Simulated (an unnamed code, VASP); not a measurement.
# TiOs2 in VASP and in the unnamed code

Contents of INCAR:

```
PREC     = Accurate       # precision mode
ENCUT    = 600            # plane-wave cutoff, eV
EDIFF    = 1E-6           # SCF threshold, eV
ISMEAR   = 0              # smearing method
SIGMA    = 0.1            # smearing width, eV
LREAL    = F              # projectors in reciprocal space
LASPH    = T              # aspherical terms in the spheres
NELM     = 80             # most SCF steps
ALGO     = Normal         # electronic algorithm
ISIF     = 3              # what is computed and relaxed
LWAVE    = F              # write WAVECAR
LCHARG   = F              # write CHGCAR
GGA      = PE             # functional
IBRION   = 2              # ionic algorithm
NSW      = 90             # ionic steps
EDIFFG   = -0.04          # ionic threshold
```

Contents of KPOINTS:

```
Automatic mesh
0
Gamma
  6 6 6
```

The input POSCAR:

```
TiOs2
1.0
    0.0000000000      2.7209158815      2.7209158815
    2.7209158815      0.0000000000      2.7209158815
    2.7209158815      2.7209158815      0.0000000000
Ti Os
1 2
Direct
    0.0000000000      0.0000000000      0.0000000000
    0.2500000000      0.2500000000      0.2500000000
    0.7500000000      0.7500000000      0.7500000000
```

Input for the unnamed code:

```yaml
crystal:
  lattice:
    - [0.0, 2.7209158815, 2.7209158815]
    - [2.7209158815, 0.0, 2.7209158815]
    - [2.7209158815, 2.7209158815, 0.0]
  atoms:
    - { symbol: Ti, position: [0.0, 0.0, 0.0] }
    - { symbol: Os, position: [0.25, 0.25, 0.25] }
    - { symbol: Os, position: [0.75, 0.75, 0.75] }
basis:
  ecutwfc: 420
kpoints:
  mp_grid: { grid: [6, 6, 6] }
hamiltonian:
  xc: pbe
scf:
  occupations: { method: gaussian, width: 0.1 }
  lower_state_search: "off"
output:
  forces: true
  stress: true
  eigenvalues: true
relax:
  adjacent_minimum: "off"
  f_tol: 0.04
  max_steps: 70
  cell: { stress_tol: 0.4 }
```

Alike in both runs: task relaxation of cell and atoms; functional PBE; k mesh 6 × 6 × 6; occupations gaussian, width 0.1 eV; no spin polarisation.

|  | VASP | unnamed code |
| --- | --- | --- |
| version | VASP 6.6.1 | unnamed code |
| potentials or method | VASP PAW PBE potentials, release 64 (Ti_sv, Os), cutoff 600 eV | scalar-relativistic, plane waves, PAW |
| valence electrons in the cell | 28 | 44 |

VASP gave:

```
gap on the k mesh at the Fermi level, each at its own relaxed structure (eV) : none
relaxed volume (Å³/atom)                                                     : 16.95
relaxed cell length with the largest relative difference (Å)                 : 4.159
```

Problem. Estimate the unnamed code's values.

Solution. gap on the k mesh at the Fermi level, each at its own relaxed structure (eV): none; relaxed volume (Å³/atom): 16.97; relaxed cell length with the largest relative difference (Å): 4.160.

A gap of «none» marks a metal or a gap that the smearing closes. VASP's potentials hold 28 valence electrons a cell and the unnamed code's 44, so a difference there can come from the potentials and not from the codes.

Neither program's run includes spin-orbit coupling. Noted on VASP's run: the volume moved by over 15 %.

Cost of the runs:

- unnamed code: 6 s of wall time on 1 thread of an Intel Xeon 6975P-C (Granite Rapids), started by `dft run input.yaml --threads 1 --pin off --max-ram 2560MiB --backend cpu --events-out ev --progress --plain --runs-dir out`.

Each run was timed once on a host shared with other jobs, which can slow it. The unnamed code's time covers its whole relaxation, of 8 steps. The unnamed code was a development build. These times show the scale of the cost.
